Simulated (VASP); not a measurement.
# AlCo (P4/mmm) in VASP: notebook

Runs on AlCo. Level: PBE. Tasks: single point.

Everything below comes from runs of VASP 6.6.1. Logs are shortened: lines on timing, memory, paths and dates and some standing lists are left out, and cuts for length are marked.

## Step 1: The cell of the first run

It takes space group P4/mmm (No. 123, tetragonal). Conventional cell: a = 2.681 Å, b = 2.681 Å, c = 2.852 Å, α = 90.00°, β = 90.00°, γ = 90.00°. Within 3.1 Å of Al (site symmetry 4/mmm) lie 8 Co at 2.37 Å and 6 Al at 2.68 to 2.85 Å. Within 3.1 Å of Co (site symmetry 4/mmm) lie 8 Al at 2.37 Å and 6 Co at 2.68 to 2.85 Å.

## Step 2: Single point, PBE (strain -0.0600 x Voigt [1, 1, 0, 0, 0, 0])

Input file INCAR:

```
ALGO = Fast
EDIFF = 1E-7
ENCUT = 520
GGA = PE
ISIF = 2
ISMEAR = 0
LASPH = T
LCHARG = F
LREAL = F
LWAVE = F
NBANDS = 13
NELM = 80
PREC = Accurate
SIGMA = 0.15
```

Input file KPOINTS:

```
k-points
0
Gamma
  22 22 22
```

Input file POSCAR:

```
AlCo
1.0
    2.6807882648      0.0000000000      0.0000000000
    0.0000000000      2.6807882648      0.0000000000
    0.0000000000      0.0000000000      2.8519024094
Al Co
1 1
Direct
    0.0000000000      0.0000000000      0.0000000000
    0.5000000000      0.5000000000      0.5000000000
```

Potentials or basis: VASP PAW PBE potentials, release 64 (Al, Co).

Started as:

```bash
$ cat potpaw_PBE.64/Al/POTCAR potpaw_PBE.64/Co/POTCAR > POTCAR
$ mpirun -np 1 vasp_std > vasp.out
```

OUTCAR:

```text
EDIFF = 1E-7
   ENCUT = 520
   GGA = PE
   ISIF = 2
   ISMEAR = 0
   LASPH = T
   LREAL = F
   NELM = 80
   PREC = Accurate

 ion  position               nearest neighbor table
   1  0.000  0.000  0.000-   2 2.37   2 2.37   2 2.37   2 2.37   2 2.37   2 2.37   2 2.37   2 2.37

   2  0.500  0.500  0.500-   1 2.37   1 2.37   1 2.37   1 2.37   1 2.37   1 2.37   1 2.37   1 2.37

  LATTYP: Found a simple tetragonal cell.
 ALAT       =     2.6807882648
 C/A-ratio  =     1.0638297872

  Lattice vectors:

 A1 = (   2.6807882648,   0.0000000000,   0.0000000000)
 A2 = (   0.0000000000,   2.6807882648,   0.0000000000)
 A3 = (   0.0000000000,   0.0000000000,   2.8519024094)

Analysis of symmetry for initial positions (statically):
=====================================================================
 Subroutine PRICEL returns:
 Original cell was already a primitive cell.

 Routine SETGRP: Setting up the symmetry group for a
 simple tetragonal supercell.

 Subroutine GETGRP returns: Found 16 space group operations
 (whereof 16 operations were pure point group operations)
 out of a pool of 16 trial point group operations.

The static configuration has the point symmetry D_4h.

Analysis of symmetry for dynamics (positions and initial velocities):
=====================================================================
 Subroutine PRICEL returns:
 Original cell was already a primitive cell.

 Routine SETGRP: Setting up the symmetry group for a
 simple tetragonal supercell.

 Subroutine GETGRP returns: Found 16 space group operations
 (whereof 16 operations were pure point group operations)
 out of a pool of 16 trial point group operations.

The dynamic configuration has the point symmetry D_4h.

 Subroutine INISYM returns: Found 16 space group operations
 (whereof 16 operations are pure point group operations),
 and found     1 'primitive' translations

----------------------------------------------------------------------------------------

                                     Primitive cell

  volume of cell :      20.4956

  direct lattice vectors                    reciprocal lattice vectors
     2.680788265  0.000000000  0.000000000     0.373024611  0.000000000  0.000000000
     0.000000000  2.680788265  0.000000000     0.000000000  0.373024611  0.000000000
     0.000000000  0.000000000  2.851902409     0.000000000  0.000000000  0.350643134

  length of vectors
     2.680788265  2.680788265  2.851902409     0.373024611  0.373024611  0.350643134

  position of ions in fractional coordinates (direct lattice)
     0.000000000  0.000000000  0.000000000
     0.500000000  0.500000000  0.500000000

  ion indices of the primitive-cell ions
   primitive index   ion index
                 1           1
                 2           2

----------------------------------------------------------------------------------------

 KPOINTS: k-points

Automatic generation of k-mesh.
 Grid dimensions read from file:
 generate k-points for:   22   22   22

 Generating k-lattice:

  Cartesian coordinates                     Fractional coordinates (reciprocal lattice)
     0.016955664  0.000000000  0.000000000     0.045454545  0.000000000  0.000000000
     0.000000000  0.016955664  0.000000000     0.000000000  0.045454545  0.000000000
     0.000000000  0.000000000  0.015938324     0.000000000  0.000000000  0.045454545

  Length of vectors
     0.016955664  0.016955664  0.015938324

  Shift w.r.t. Gamma in fractional coordinates (k-lattice)
     0.000000000  0.000000000  0.000000000

 Subroutine IBZKPT returns following result:
 ===========================================

 Found    936 irreducible k-points:

 Following reciprocal coordinates:
            Coordinates               Weight
  0.000000  0.000000  0.000000      1.000000
  0.045455  0.000000  0.000000      4.000000
  0.090909  0.000000  0.000000      4.000000
  0.136364  0.000000  0.000000      4.000000
  0.181818  0.000000  0.000000      4.000000
  0.227273  0.000000  0.000000      4.000000
[... 16 lines left out ...]
  0.500000  0.045455  0.000000      4.000000
  0.090909  0.090909  0.000000      4.000000
 [... further k-points ...]
   k-points           NKPTS =    936   k-points in BZ     NKDIM =    936   number of bands    NBANDS=     13
   number of dos      NEDOS =    301   number of ions     NIONS =      2
   total plane-waves  NPLWV =   9600
   dimension x,y,z NGX =    20 NGY =   20 NGZ =   24
   dimension x,y,z NGXF=    40 NGYF=   40 NGZF=   48
   ions per type =               1   1
   NGX,Y,Z   is equivalent  to a cutoff of  12.40, 12.40, 13.99 a.u.
   NGXF,Y,Z  is equivalent  to a cutoff of  24.81, 24.81, 27.98 a.u.
 SYSTEM =  unknown system
   PREC   = accura    normal or accurate (medium, high low for compatibility)
   ISTART =      0    job   : 0-new  1-cont  2-samecut
   ICHARG =      2    charge: 1-file 2-atom 10-const
   ISPIN  =      1    spin polarized calculation?
   LNONCOLLINEAR =      F non collinear calculations
   LSORBIT =      F    spin-orbit coupling
   LASPH  =      T    aspherical Exc in radial PAW
   ENCUT  =  520.0 eV  38.22 Ry    6.18 a.u.   4.98  4.98  5.30*2*pi/ulx,y,z
   NELM   =     80;   NELMIN=  2; NELMDL= -5     # of ELM steps
   EDIFF  = 0.1E-06   stopping-criterion for ELM
   LREAL  =      F    real-space projection
   EDIFFG = 0.1E-05   stopping-criterion for IOM
   NSW    =      0    number of steps for IOM
   IBRION =     -1    ionic relax: 0-MD 1-quasi-New 2-CG
   NFREE  =      0    steps in history (QN), initial steepest desc. (CG)
   ISIF   =      2    stress and relaxation
   ISYM   =      2    0-nonsym 1-usesym 2-fastsym
   POTIM  = 0.5000    time-step for ionic-motion
   TEBEG  =    0.0;   TEEND  =   0.0 temperature during run
   PSTRESS=    0.0 pullay stress
   NELECT =      12.0000    total number of electrons
   NUPDOWN=      -1.0000    fix difference up-down
   EMIN   =  10.00;   EMAX   =-10.00  energy-range for DOS
   EFERMI =   0.00;   METHOD = LEGACY
   ISMEAR =     0;   SIGMA  =   0.15  broadening in eV -4-tet -1-fermi 0-gaus
   EFERMI_NEDOS =   21; number of points for ismear=-14 and -15
   IALGO  =     68    algorithm
   IMIX   =      4    mixing-type and parameters
     AMIX     =   0.40;   BMIX     =  1.00
     AMIX_MAG =   1.60;   BMIX_MAG =  1.00
  volume/ion in A,a.u.               =      10.25        69.16
  Fermi-wavevector in a.u.,A,eV,Ry     =   1.369563  2.588099 25.520486  1.875703
  Thomas-Fermi vector in A             =   2.495427
   LORBIT       =      0    0 simple, 1 ext, 2 COOP (PROOUT), +10 PAW based schemes
   GGA     = PE    functional components
   LHFCALC =     F    Hartree Fock is set to
   AEXX    =    0.0000 exact exchange contribution
   IVDW    =     0    specifies the selected vdW correction
   LEPSILON=     F    determine dielectric tensor
   LRPA    =     F    only Hartree local field effects (RPA)
 non-spin polarized calculation
 RMM-DIIS sequential band-by-band and
 Gauss-broadening in eV      SIGMA  =   0.15
  energy-cutoff  :      520.00
  volume of cell :       20.50
 maximum number of plane-waves:       568
 NGX is ok and might be reduce to    20
   NGX =  9   NGY =  9   NGZ = 11

 number of electron      11.9999997 magnetization

 Free energy of the ion-electron system (eV)
  ---------------------------------------------------
  ext. energy  EPLUGINS =         0.00000000
  ---------------------------------------------------
  free energy    TOTEN  =       -11.74312380 eV

  energy without entropy =      -11.73350583  energy(sigma->0) =      -11.73831482

 E-fermi :  12.1969     XC(G=0): -12.8705

 val. band max:       12.1947778424   @ k =   0.2727   0.1364   0.5000
 cond. band min:      12.1978260043   @ k =   0.1818   0.0455   0.4545
 fundamental gap:      0.0030481620
 Fermi energy:        12.1968594650

 k-point     1 :       0.0000    0.0000    0.0000
  band No.  band energies     occupation
      1       0.3723      2.00000
      2       8.6832      2.00000
      3       8.8191      2.00000
      4      11.2475      2.00000
      5      11.2475      2.00000
      6      11.4946      2.00000
      7      17.3435      0.00000
      8      19.7541      0.00000
      9      19.7541      0.00000
     10      21.2224      0.00000
     11      21.7527      0.00000
     12      30.0910      0.00000
     13      35.0429      0.00000

 k-point     2 :       0.0455    0.0000    0.0000
  band No.  band energies     occupation
      1       0.4168      2.00000
      2       8.6956      2.00000
      3       8.8235      2.00000
      4      11.2132      2.00000
      5      11.2507      2.00000
      6      11.4698      2.00000
      7      17.4125      0.00000
      8      19.1430      0.00000
      9      19.8133      0.00000
     10      21.2738      0.00000
     11      22.2573      0.00000
     12      30.2418      0.00000
     13      34.3098      0.00000

 k-point     3 :       0.0909    0.0000    0.0000
  band No.  band energies     occupation
      1       0.5501      2.00000
      2       8.7279      2.00000
      3       8.8365      2.00000
      4      11.1161      2.00000
      5      11.2601      2.00000
      6      11.3988      2.00000
      7      17.6138      0.00000
      8      18.0591      0.00000
      9      19.9879      0.00000
     10      21.2698      0.00000
     11      23.1791      0.00000
     12      30.6971      0.00000
     13      33.1302      0.00000
[... 305 lines left out ...]
 k-point    23 :       0.5000    0.0455    0.0000
  band No.  band energies     occupation
      1       5.1517      2.00000
      2       5.3782      2.00000
      3       9.5194      2.00000
      4       9.9705      2.00000
      5      10.4538      2.00000
      6      11.3808      2.00000
      7      12.7858      0.00000
      8      20.7043      0.00000
      9      22.3367      0.00000
     10      24.0274      0.00000
     11      24.3479      0.00000
     12      25.9943      0.00000
     13      28.9623      0.00000

 k-point    24 :       0.0909    0.0909    0.0000
  band No.  band energies     occupation
      1       0.7268      2.00000
      2       8.7759      2.00000
      3       8.8562      2.00000
      4      11.0934      2.00000
      5      11.1688      2.00000
      6      11.2939      2.00000
      7      17.8780      0.00000
      8      17.8797      0.00000
      9      18.6844      0.00000
     10      21.8471      0.00000
     11      24.1803      0.00000
     12      31.1929      0.00000
     13      32.9516      0.00000

 [... further k-points ...]

------------------------ aborting loop because EDIFF is reached ----------------------------------------

  FORCE on cell =-STRESS in cart. coord.  units (eV):
  Direction    XX          YY          ZZ          XY          YZ          ZX
  --------------------------------------------------------------------------------------
  -------------------------------------------------------------------------------------
  Total        4.2363333      4.2363333      2.7926264      0.0000000      0.0000000      0.0000000
  in kB      331.1623936    331.1623936    218.3050287      0.0000000      0.0000000      0.0000000
  external PRESSURE =     293.5432719 kB  Pullay stress =       0.0000000 kB

 VOLUME and BASIS-vectors are now :
 -----------------------------------------------------------------------------
  energy-cutoff  :      520.00
  volume of cell :       20.50
      direct lattice vectors                 reciprocal lattice vectors
     2.680788265  0.000000000  0.000000000     0.373024611  0.000000000  0.000000000
     0.000000000  2.680788265  0.000000000     0.000000000  0.373024611  0.000000000
     0.000000000  0.000000000  2.851902409     0.000000000  0.000000000  0.350643134

 POSITION                                       TOTAL-FORCE (eV/Angst)
 -----------------------------------------------------------------------------------
      0.00000      0.00000      0.00000         0.000000      0.000000      0.000000
      1.34039      1.34039      1.42595         0.000000      0.000000      0.000000
 -----------------------------------------------------------------------------------
    total drift:                               -0.000000      0.000000      0.000000

  FREE ENERGIE OF THE ION-ELECTRON SYSTEM (eV)
  ---------------------------------------------------
  free  energy   TOTEN  =       -11.7431237961 eV

  energy  without entropy=      -11.7335058340  energy(sigma->0) =      -11.73831482
```

It took 3 min on 1 thread of AMD EPYC 7R13 (Zen 3), shared host; peak memory 0.33 GiB.

What came out:

* Free energy: -11.7431 eV
* Pressure: 29.4 GPa
* Band gap on the k mesh: zero (bands 6 and 7 overlap by 2.66 eV)

Caveat: the cell differs from its parent crystal (strain -0.0600 x Voigt [1, 1, 0, 0, 0, 0]); the cell stands under pressure; the run has no spin polarisation. Spin polarisation is off, so any magnetic state and its effect on volume and gap are missing.

## Step 3: Single point, PBE (strain -0.0450 x Voigt [1, 1, 0, 0, 0, 0])

Input file INCAR:

```
PREC = Accurate
ENCUT = 520
EDIFF = 1E-7
ISMEAR = 0
SIGMA = 0.15
LREAL = F
LASPH = T
NELM = 100
ALGO = Fast
ISIF = 2
LWAVE = F
LCHARG = F
GGA = PE
NBANDS = 13
```

Input file KPOINTS:

```
Automatic mesh
0
Gamma
  22 22 22
```

Input file POSCAR:

```
AlCo
1.0
    2.7235668010      0.0000000000      0.0000000000
    0.0000000000      2.7235668010      0.0000000000
    0.0000000000      0.0000000000      2.8519024094
Al Co
1 1
Direct
    0.0000000000      0.0000000000      0.0000000000
    0.5000000000      0.5000000000      0.5000000000
```

Potentials or basis: VASP PAW PBE potentials, release 64 (Al, Co).

Started as:

```bash
$ cat potpaw_PBE.64/Al/POTCAR potpaw_PBE.64/Co/POTCAR > POTCAR
$ mpirun -np 1 vasp_std > vasp.out
```

It took 2.9 min on 1 thread of AMD EPYC 7R13 (Zen 3), shared host; peak memory 0.34 GiB.

It converged, with:

```yaml
Free_energy: -11.8583 eV
Pressure: 20.0 GPa
Band_gap_on_the_k_mesh: zero (bands 6 and 7 overlap by 2.64 eV)
```

Stress tensor (GPa, compression positive):
```
22.67  0.00  0.00
 0.00 22.67  0.00
 0.00  0.00 14.66
```

Levels at points of the mesh, in eV from the Fermi level:
| k point | band 2 | band 3 | band 4 | band 5 | band 6 | band 7 | band 8 | band 9 | band 10 | band 11 |
| --- | --- | --- | --- | --- | --- | --- | --- | --- | --- | --- |
| (0.00, 0.00, 0.00) | -3.37 | -3.28 | -0.94 | -0.94 | -0.76 | 5.35 | 7.11 | 7.11 | 8.95 | 9.33 |
| (0.50, 0.00, 0.00) | -6.84 | -2.62 | -2.10 | -1.74 | -0.79 | 0.46 | 8.52 | 10.19 | 11.79 | 11.98 |
| (0.50, 0.50, 0.00) | -3.30 | -2.57 | -2.57 | -1.83 | -1.83 | -0.08 | 3.08 | 4.39 | 13.10 | 15.96 |
| (0.00, 0.00, 0.50) | -7.13 | -2.70 | -1.75 | -1.75 | -0.66 | -0.01 | 8.59 | 11.67 | 11.67 | 12.85 |
| (0.50, 0.00, 0.50) | -3.39 | -3.05 | -2.76 | -1.58 | -1.53 | -0.26 | 2.66 | 3.91 | 14.33 | 16.80 |
| (0.50, 0.50, 0.50) | -4.31 | -4.31 | -0.25 | -0.05 | 2.33 | 2.53 | 2.53 | 5.05 | 5.71 | 5.71 |

Caveat: the cell differs from its parent crystal (strain -0.0450 x Voigt [1, 1, 0, 0, 0, 0]); the cell stands under pressure; the run has no spin polarisation.
